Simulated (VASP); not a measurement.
# YFe in VASP: single point with PBE

Aim: the single point of YFe with PBE.

Everything below comes from runs of VASP 6.6.1. Logs are shortened: lines on timing, memory, paths and dates and some standing lists are left out, and cuts for length are marked.

## (1) The cell of the first run

The cell holds a cluster in a box, 2 atoms: a = 8.000 Å, b = 8.600 Å, c = 9.100 Å, α = 90.00°, β = 90.00°, γ = 90.00°.

## (2) Single point, PBE, collinear spin, ferrimagnetic start

File INCAR:

```
PREC = Accurate
ENCUT = 520
EDIFF = 1E-6
ISMEAR = -1
SIGMA = 0.1
LREAL = F
LASPH = T
NELM = 200
ALGO = Normal
ISIF = 2
LWAVE = F
LCHARG = F
ISPIN = 2
MAGMOM = -1 3
LORBIT = 11
LMAXMIX = 4
GGA = PE
NBANDS = 20
GGA_COMPAT = F
```

File KPOINTS:

```
Automatic mesh
0
Gamma
  1 1 1
```

File POSCAR:

```
YFe
1.0
    8.0000000000      0.0000000000      0.0000000000
    0.0000000000      8.6000000000      0.0000000000
    0.0000000000      0.0000000000      9.1000000000
Y Fe
1 1
Direct
    0.3000000000      0.4000000000      0.3000000000
    0.3100000000      0.4000000000      0.5600000000
```

Potentials or basis: VASP PAW PBE potentials, release 64 (Y_sv, Fe).

Command:

```console
$ cat potpaw_PBE.64/Y_sv/POTCAR potpaw_PBE.64/Fe/POTCAR > POTCAR
$ mpirun -np 1 vasp_gam > vasp.out
```

OUTCAR:

```text
PREC = Accurate
   ENCUT = 520
   EDIFF = 1E-6
   ISMEAR = -1
   LREAL = F
   LASPH = T
   NELM = 200
   ISIF = 2
   ISPIN = 2
   LORBIT = 11
   GGA = PE

 ion  position               nearest neighbor table
   1  0.300  0.400  0.300-   2 2.37
   2  0.310  0.400  0.560-   1 2.37

  LATTYP: Found a simple orthorhombic cell.
 ALAT       =     8.0000000000
 B/A-ratio  =     1.0750000000
 C/A-ratio  =     1.1375000000

  Lattice vectors:

 A1 = (   8.0000000000,   0.0000000000,   0.0000000000)
 A2 = (   0.0000000000,   8.6000000000,   0.0000000000)
 A3 = (   0.0000000000,   0.0000000000,   9.1000000000)

Analysis of symmetry for initial positions (statically):
=====================================================================
 Subroutine PRICEL returns:
 Original cell was already a primitive cell.

 Routine SETGRP: Setting up the symmetry group for a
 simple orthorhombic supercell.

 Subroutine GETGRP returns: Found  2 space group operations
 (whereof  1 operations were pure point group operations)
 out of a pool of  8 trial point group operations.

The static configuration has the point symmetry C_1 .
 The point group associated with its full space group is C_1h.

Analysis of symmetry for dynamics (positions and initial velocities):
=====================================================================
 Subroutine PRICEL returns:
 Original cell was already a primitive cell.

 Routine SETGRP: Setting up the symmetry group for a
 simple orthorhombic supercell.

 Subroutine GETGRP returns: Found  2 space group operations
 (whereof  1 operations were pure point group operations)
 out of a pool of  8 trial point group operations.

The dynamic configuration has the point symmetry C_1 .
 The point group associated with its full space group is C_1h.

Analysis of structural, dynamic, and magnetic symmetry:
=====================================================================
 Subroutine PRICEL returns:
 Original cell was already a primitive cell.

 Routine SETGRP: Setting up the symmetry group for a
 simple orthorhombic supercell.

 Subroutine GETGRP returns: Found  2 space group operations
 (whereof  1 operations were pure point group operations)
 out of a pool of  8 trial point group operations.

The overall configuration has the point symmetry C_1 .
 The point group associated with its full space group is C_1h.

 Subroutine INISYM returns: Found  2 space group operations
 (whereof  1 operations are pure point group operations),
 and found     1 'primitive' translations

----------------------------------------------------------------------------------------

                                     Primitive cell

  volume of cell :     626.0800

  direct lattice vectors                    reciprocal lattice vectors
     8.000000000  0.000000000  0.000000000     0.125000000  0.000000000  0.000000000
     0.000000000  8.600000000  0.000000000     0.000000000  0.116279070  0.000000000
     0.000000000  0.000000000  9.100000000     0.000000000  0.000000000  0.109890110

  length of vectors
     8.000000000  8.600000000  9.100000000     0.125000000  0.116279070  0.109890110

  position of ions in fractional coordinates (direct lattice)
     0.300000000  0.400000000  0.300000000
     0.310000000  0.400000000  0.560000000

  ion indices of the primitive-cell ions
   primitive index   ion index
                 1           1
                 2           2

----------------------------------------------------------------------------------------

 KPOINTS: Automatic mesh

Automatic generation of k-mesh.
 Grid dimensions read from file:
 generate k-points for:    1    1    1

 Generating k-lattice:

  Cartesian coordinates                     Fractional coordinates (reciprocal lattice)
     0.125000000  0.000000000  0.000000000     1.000000000  0.000000000  0.000000000
     0.000000000  0.116279070  0.000000000     0.000000000  1.000000000  0.000000000
     0.000000000  0.000000000  0.109890110     0.000000000  0.000000000  1.000000000

  Length of vectors
     0.125000000  0.116279070  0.109890110

  Shift w.r.t. Gamma in fractional coordinates (k-lattice)
     0.000000000  0.000000000  0.000000000

 Subroutine IBZKPT returns following result:
 ===========================================

 Found      1 irreducible k-points:

 Following reciprocal coordinates:
            Coordinates               Weight
  0.000000  0.000000  0.000000      1.000000
   k-points           NKPTS =      1   k-points in BZ     NKDIM =      1   number of bands    NBANDS=     20
   number of dos      NEDOS =    301   number of ions     NIONS =      2
   total plane-waves  NPLWV = 268800
   dimension x,y,z NGX =    60 NGY =   64 NGZ =   70
   dimension x,y,z NGXF=   120 NGYF=  128 NGZF=  140
   ions per type =               1   1
   NGX,Y,Z   is equivalent  to a cutoff of  12.47, 12.37, 12.79 a.u.
   NGXF,Y,Z  is equivalent  to a cutoff of  24.94, 24.74, 25.58 a.u.
 SYSTEM =  unknown system
   PREC   = accura    normal or accurate (medium, high low for compatibility)
   ISTART =      0    job   : 0-new  1-cont  2-samecut
   ICHARG =      2    charge: 1-file 2-atom 10-const
   ISPIN  =      2    spin polarized calculation?
   LNONCOLLINEAR =      F non collinear calculations
   LSORBIT =      F    spin-orbit coupling
   LASPH  =      T    aspherical Exc in radial PAW
   ENCUT  =  520.0 eV  38.22 Ry    6.18 a.u.  14.87 15.99 16.92*2*pi/ulx,y,z
   NELM   =    200;   NELMIN=  2; NELMDL= -5     # of ELM steps
   EDIFF  = 0.1E-05   stopping-criterion for ELM
   LREAL  =      F    real-space projection
   EDIFFG = 0.1E-04   stopping-criterion for IOM
   NSW    =      0    number of steps for IOM
   IBRION =     -1    ionic relax: 0-MD 1-quasi-New 2-CG
   NFREE  =      0    steps in history (QN), initial steepest desc. (CG)
   ISIF   =      2    stress and relaxation
   ISYM   =      2    0-nonsym 1-usesym 2-fastsym
   POTIM  = 0.5000    time-step for ionic-motion
   TEBEG  =    0.0;   TEEND  =   0.0 temperature during run
   PSTRESS=    0.0 pullay stress
   NELECT =      19.0000    total number of electrons
   NUPDOWN=      -1.0000    fix difference up-down
   EMIN   =  10.00;   EMAX   =-10.00  energy-range for DOS
   EFERMI =   0.00;   METHOD = LEGACY
   ISMEAR =    -1;   SIGMA  =   0.10  broadening in eV -4-tet -1-fermi 0-gaus
   EFERMI_NEDOS =   21; number of points for ismear=-14 and -15
   IALGO  =     38    algorithm
   IMIX   =      4    mixing-type and parameters
     AMIX     =   0.40;   BMIX     =  1.00
     AMIX_MAG =   1.60;   BMIX_MAG =  1.00
  volume/ion in A,a.u.               =     313.04      2112.50
  Fermi-wavevector in a.u.,A,eV,Ry     =   0.510641  0.964972  3.547783  0.260755
  Thomas-Fermi vector in A             =   1.523744
   LORBIT       =     11    0 simple, 1 ext, 2 COOP (PROOUT), +10 PAW based schemes
   GGA     = PE    functional components
   LHFCALC =     F    Hartree Fock is set to
   AEXX    =    0.0000 exact exchange contribution
   IVDW    =     0    specifies the selected vdW correction
   LEPSILON=     F    determine dielectric tensor
   LRPA    =     F    only Hartree local field effects (RPA)
 spin polarized calculation
  energy-cutoff  :      520.00
  volume of cell :      626.08
 maximum number of plane-waves:      8416
 NGX is ok and might be reduce to    60

 number of electron      19.0000003 magnetization       1.6167827

 Free energy of the ion-electron system (eV)
  ---------------------------------------------------
  ext. energy  EPLUGINS =         0.00000000
  ---------------------------------------------------
  free energy    TOTEN  =        -8.30748316 eV

  energy without entropy =       -8.15522651  energy(sigma->0) =       -8.23135484

 E-fermi :  -2.2366     XC(G=0):  -2.3519

 val. band max:       -2.3007266604   @ k =   0.0000   0.0000   0.0000
 cond. band min:      -2.1558220579   @ k =   0.0000   0.0000   0.0000
 fundamental gap:      0.1449046025
 Fermi energy:        -2.2365876801

 spin component 1

 k-point     1 :       0.0000    0.0000    0.0000
  band No.  band energies     occupation
      1     -45.7668      1.00000
      2     -25.9022      1.00000
      3     -25.8950      1.00000
      4     -25.4716      1.00000
      5      -4.6825      1.00000
      6      -4.2831      1.00000
[... 12 lines left out ...]
     19      -0.3322      0.00000
     20       0.7065      0.00000
 Fermi energy:        -2.2365876801

 spin component 2

 k-point     1 :       0.0000    0.0000    0.0000
  band No.  band energies     occupation
      1     -46.1310      1.00000
      2     -26.2855      1.00000
      3     -26.2794      1.00000
      4     -26.0733      1.00000
      5      -4.1548      1.00000
      6      -3.0010      0.99952
[... 12 lines left out ...]
     19      -0.3118      0.00000
     20       0.6405      0.00000

------------------------ aborting loop because EDIFF is reached ----------------------------------------

  FORCE on cell =-STRESS in cart. coord.  units (eV):
  Direction    XX          YY          ZZ          XY          YZ          ZX
  --------------------------------------------------------------------------------------
  -------------------------------------------------------------------------------------
  Total       -0.5552825     -0.3259560     -4.0435259      0.0000000      0.0000000     -0.1161627
  in kB       -1.4210022     -0.8341415    -10.3476320      0.0000000      0.0000000     -0.2972675
  external PRESSURE =      -4.2009252 kB  Pullay stress =       0.0000000 kB

 VOLUME and BASIS-vectors are now :
 -----------------------------------------------------------------------------
  energy-cutoff  :      520.00
  volume of cell :      626.08
      direct lattice vectors                 reciprocal lattice vectors
     8.000000000  0.000000000  0.000000000     0.125000000  0.000000000  0.000000000
     0.000000000  8.600000000  0.000000000     0.000000000  0.116279070  0.000000000
     0.000000000  0.000000000  9.100000000     0.000000000  0.000000000  0.109890110

 POSITION                                       TOTAL-FORCE (eV/Angst)
 -----------------------------------------------------------------------------------
      2.40000      3.44000      2.73000         0.056222      0.000000      1.504496
      2.48000      3.44000      5.09600        -0.056222      0.000000     -1.504496
 -----------------------------------------------------------------------------------
    total drift:                               -0.000782      0.000087      0.000947

  FREE ENERGIE OF THE ION-ELECTRON SYSTEM (eV)
  ---------------------------------------------------
  free  energy   TOTEN  =        -8.3074831600 eV

  energy  without entropy=       -8.1552265128  energy(sigma->0) =       -8.23135484

 total charge

# of ion       s       p       d       f       tot
--------------------------------------------------
    1        2.287   5.986   1.173   0.026   9.473
    2        0.467   0.056   6.382   0.000   6.905
--------------------------------------------------
tot          2.754   6.042   7.555   0.026  16.377

 magnetization (x)

# of ion       s       p       d       f       tot
--------------------------------------------------
    1       -0.038  -0.020  -0.700   0.002  -0.756
    2        0.096  -0.035   2.417   0.000   2.478
--------------------------------------------------
tot          0.058  -0.056   1.717   0.002   1.722
```

It took 3 min on 1 thread of Intel Xeon 6975P-C (Granite Rapids), shared host; peak memory 0.77 GiB.

What came out:

| Quantity | Value |
| --- | --- |
| Free energy | -8.3075 eV |
| Largest force | 1.506 eV/Å |
| Gap between the frontier levels | 0.14 eV |
| Net moment | 1.62 μB per cell |
| Site moments | Y -0.76; Fe +2.48 μB |
| Valence electrons inside the program's atomic spheres | Y 9.47; Fe 6.91 |

Forces on the atoms (eV/Å):
```
Y    0.056  0.000  1.504
Fe  -0.056  0.000 -1.504
```

Levels at points of the mesh, in eV from the valence-band top:
Spin up:
| k point | band 7 | band 8 | band 9 | band 10 | band 11 | band 12 | band 13 | band 14 |
| --- | --- | --- | --- | --- | --- | --- | --- | --- |
| (0.00, 0.00, 0.00) | -1.96 | -1.96 | -1.91 | -1.80 | 0.14 | 1.23 | 1.26 | 1.34 |
Spin down:
```
           k point  band 7  band 8  band 9  band 10  band 11  band 12
(0.00, 0.00, 0.00)   -0.70   -0.43    0.00     0.40     0.51     0.98
```
